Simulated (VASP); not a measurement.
# CdSe: single point with PBEsol

CdSe:

```
CELL_PARAMETERS angstrom
4.30222 0.00000 0.00000
-2.15111 3.72584 0.00000
0.00000 0.00000 7.02077
ATOMIC_POSITIONS crystal
Cd 0.33333 0.66667 0.00013
Cd 0.66667 0.33333 0.50013
Se 0.33333 0.66667 0.37587
Se 0.66667 0.33333 0.87587
```

```yaml
Program: VASP 6.6.1
Task: single point
Functional: PBEsol
Potentials_or_basis: VASP PAW PBE potentials, release 64 (Cd, Se)
Cutoff: 400 eV
k_mesh: 6 × 6 × 4
Occupations: fermi-dirac, width 0.05 eV
Spin: no spin polarisation
Dipole_correction: no
Further_INCAR_settings: ALGO = Normal; EDIFF = 1e-06; NBANDS = 26
```

The pressure is 0.0 GPa. The band gap on the k mesh is 0.54 eV.

Forces in eV/Å, atoms in the order of the input:
```
Cd   0.000  0.000  0.003
Cd   0.000  0.000  0.003
Se   0.000  0.000 -0.003
Se   0.000  0.000 -0.003
```

Levels at points of the mesh, in eV from the valence-band top:
| k point | band 15 | band 16 | band 17 | band 18 | band 19 | band 20 | band 21 | band 22 |
| --- | --- | --- | --- | --- | --- | --- | --- | --- |
| (0.00, 0.00, 0.00) | -0.78 | -0.05 | 0.00 | 0.00 | 0.54 | 2.09 | 5.78 | 5.78 |
| (0.50, 0.00, 0.00) | -2.71 | -1.89 | -1.37 | -0.77 | 3.12 | 3.22 | 4.66 | 6.06 |
| (0.00, 0.00, 0.50) | -0.41 | -0.41 | -0.41 | -0.41 | 2.27 | 2.27 | 5.74 | 5.74 |
| (0.50, 0.00, 0.50) | -1.39 | -1.39 | -1.37 | -1.37 | 2.82 | 2.82 | 4.75 | 4.75 |

It took 42 s on 1 thread of Intel(R) Xeon(R) Processor (Emerald Rapids), with other jobs on the host, peak memory 0.2 GiB.

Caveat: semilocal functionals underestimate gaps, and a narrow one can read as zero; the PAW data sets were made with another functional, which shifts forces and pressure a little.
